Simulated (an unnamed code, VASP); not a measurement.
**CrCuO2 in VASP and in the unnamed code**

```
Cu Cr O
1.0
     1.51586    0.87518    5.81179
    -1.51586    0.87518    5.81179
     0.00000   -1.75036    5.81179
Cu Cr O
1 1 2
Direct
  0.00000 0.00000 0.00000
  0.50000 0.50000 0.50000
  0.89208 0.89208 0.89208
  0.10792 0.10792 0.10792
```

Change from the starting cell: volume scaled by 1.06.

Alike in both runs: task single point; functional PBE; k mesh 10 × 10 × 10; occupations fermi-dirac, width 0.05 eV; collinear spin.

|  | VASP | unnamed code |
| --- | --- | --- |
| version | VASP 6.6.1 | unnamed code |
| potentials or method | VASP PAW PBE potentials, release 64 (Cu, Cr_pv, O), cutoff 600 eV | all-electron LAPW, scalar-relativistic |

VASP gave:

| Item | Value |
| --- | --- |
| gap on the k mesh at the Fermi level (eV) | 1.03 |
| least direct gap on the mesh (eV) | 1.21 |
| pressure (GPa) | -5.2 |
| traceless stress, the component that is largest in VASP (GPa) | -2.44 |
| rms of the force components (eV/Å) | 0.084 |
| net moment per atom (μB) | 0.75 |
| size of the moment on the site where the two differ most (μB) | 2.86 |

Problem. Which values does the unnamed code return?

Solution. gap on the k mesh at the Fermi level (eV): 1.05; least direct gap on the mesh (eV): 1.24; pressure (GPa): -5.7; traceless stress, the component that is largest in VASP (GPa): -2.92; rms of the force components (eV/Å): 0.077; net moment per atom (μB): 0.75; size of the moment on the site where the two differ most (μB): 2.64.

Site moments also hang on the region over which each program counts them. Atom by atom the forces differ by 0.007 eV/Å (rms over components). The unnamed code ran all-electron here, and VASP with PAW potentials.

Run times:

- unnamed code: 97 s of wall time on 4 threads of an Intel Xeon at 2.5 GHz (Skylake/Cascade Lake), started by `dft run input.yaml --threads 4 --pin off --max-ram 12288MiB --backend cpu --events-out ev --progress --plain --runs-dir out`.

Each time is that of a single run on a host shared with other jobs, which can slow it. A run may also have computed things that aren't shown. The unnamed code was a development build. These times show the scale of the cost.
